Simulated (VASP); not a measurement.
Here is a VASP 6.6.1 calculation.

POSCAR

```
InSe
1.0
    5.8263928781     -2.0546489550      0.0000000000
    5.8263928781      2.0546489550      0.0000000000
   -1.7232330140      0.0000000000      4.7713478577
In Se
2 2
Direct
    0.8882032500      0.8882032500      0.0468413600
    0.1117967500      0.1117967500      0.9531586400
    0.6609275900      0.6609275900      0.6689556200
    0.3390724100      0.3390724100      0.3310443800
```

The input INCAR.step1:

```
PREC = Accurate
ENCUT = 520
EDIFF = 1E-5
ISMEAR = -1
SIGMA = 0.05
LREAL = False
LASPH = True
NELM = 80
ALGO = Normal
ISIF = 2
LWAVE = True
LCHARG = False
NBANDS = 27
GGA = PE
KPAR = 2
```

INCAR.step2

```
PREC = Accurate
ENCUT = 520
EDIFF = 1E-7
ISMEAR = -1
SIGMA = 0.05
LREAL = False
LASPH = True
NELM = 80
ALGO = Normal
ISIF = 2
LWAVE = False
LCHARG = False
GGA = PE
LHFCALC = True
AEXX = 0.25
HFSCREEN = 0.3
PRECFOCK = Normal
NBANDS = 27
ISTART = 1
KPAR = 2
```

File KPOINTS:

```
Automatic mesh
0
Gamma
  4 4 3
```

Potentials or basis: VASP PAW PBE potentials, release 64 (In_d, Se).

Run with:

```console
$ cat potpaw_PBE.64/In_d/POTCAR potpaw_PBE.64/Se/POTCAR > POTCAR
$ cp INCAR.step1 INCAR
$ mpirun -np 2 vasp_std > vasp.out
$ cp INCAR.step2 INCAR
$ mpirun -np 2 vasp_std > vasp.out
```

(1) Estimate the band gap on the k mesh.

(2) Estimate the largest force.

(3) Estimate the pressure.

## Answers

(1) 1.92 eV (least direct gap 1.97 eV).

(2) 0.089 eV/Å.

(3) -0.1 GPa.

Caveat: the k points lie up to 0.44 Å⁻¹ apart; the PAW data sets were made with another functional, which shifts forces and pressure a little; spin-orbit coupling is left out, which moves the levels of the heavy elements.

Timing: the VASP run behind this (4 atoms in its input) took 56 min (wall time) on 2 MPI ranks of Intel Xeon Platinum 8488C (Sapphire Rapids). The host was shared with other jobs.
